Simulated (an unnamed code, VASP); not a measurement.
## SiC in VASP and in the unnamed code

```
Si C
1.0
     3.07520    0.00000    0.00000
    -1.53760    2.66320    0.00000
     0.00000    0.00000    5.04817
Si C
2 2
Direct
  0.33333 0.66667 0.00460
  0.66667 0.33333 0.50460
  0.26079 0.61356 0.36059
  0.66667 0.33333 0.88040
```

Alike in both runs: task single point; functional r2SCAN; k mesh 12 × 12 × 6; occupations gaussian, width 0.05 eV; no spin polarisation.

|  | VASP | unnamed code |
| --- | --- | --- |
| version | VASP 6.6.1 | unnamed code |
| potentials or method | VASP PAW PBE potentials, release 64 (Si, C) | scalar-relativistic, plane waves, PAW |
| plane-wave cutoff (eV) | 520 | 500 |
| valence electrons in the cell | 16 | 16 |

```csv
,VASP,unnamed code,unnamed code less VASP
gap on the k mesh at the Fermi level (eV),1.93,1.92,-0.004
least direct gap on the mesh (eV),4.14,4.14,-0.005
pressure (GPa),3.1,3.3,+0.21
"traceless stress, the component that is largest in VASP (GPa)",-5.48,-5.52,-0.034
rms of the force components (eV/Å),1.685,1.688,+0.0035
```

VASP's potentials were made for PBE, not for r2SCAN. Atom by atom the forces differ by 0.005 eV/Å (rms over components).

How long it took:

- unnamed code: 20 s of wall time on 2 threads of a virtual AMD Turin (Zen 5), started by `dft run input.yaml --threads 2 --pin off --max-ram 5120MiB --backend cpu --events-out ev --progress --plain --runs-dir out`.

Each time is that of a single run on a shared host, so it is rough. A time includes anything else that the run computed. The unnamed code was a development build. These times show the scale of the cost.
